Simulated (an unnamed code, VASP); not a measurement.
NbZn3 in VASP and in the unnamed code

```
Nb Zn
1.0
     3.89466    0.00000    0.00000
     0.00000    3.89466    0.00000
     0.00000    0.00000    3.93400
Nb Zn
1 3
Direct
  0.00000 0.00000 0.00000
  0.00000 0.50000 0.50000
  0.50000 0.00000 0.50000
  0.50000 0.50000 0.00000
```

Change from the starting cell: equal xx and yy strain of -1 %.

Alike in both runs: task single point; functional PBEsol; k mesh 10 × 10 × 10; occupations fermi-dirac, width 0.05 eV; no spin polarisation.

|  | VASP | unnamed code |
| --- | --- | --- |
| version | VASP 6.6.1 | unnamed code |
| potentials or method | VASP PAW PBE potentials, release 64 (Nb_sv, Zn), cutoff 520 eV | all-electron LAPW, scalar-relativistic |

```tsv
	VASP	unnamed code	unnamed code less VASP
pressure (GPa)	-2.7	-3.0	-0.33
traceless stress, the component that is largest in VASP (GPa)	-0.78	-0.78	0.000
```

VASP's potentials were made for PBE, not for PBEsol. The unnamed code ran all-electron here, and VASP with PAW potentials.

Time and hardware:

- unnamed code: 153 s of wall time on 1 thread of an Arm Neoverse V1, started by `dft run input.yaml --threads 1 --pin off --max-ram 4096MiB --backend cpu --events-out ev --progress --plain --runs-dir out`.

Each run was timed once on a shared host, so it is rough. A time includes anything else that the run computed. The unnamed code was a development build. These times show the scale of the cost.
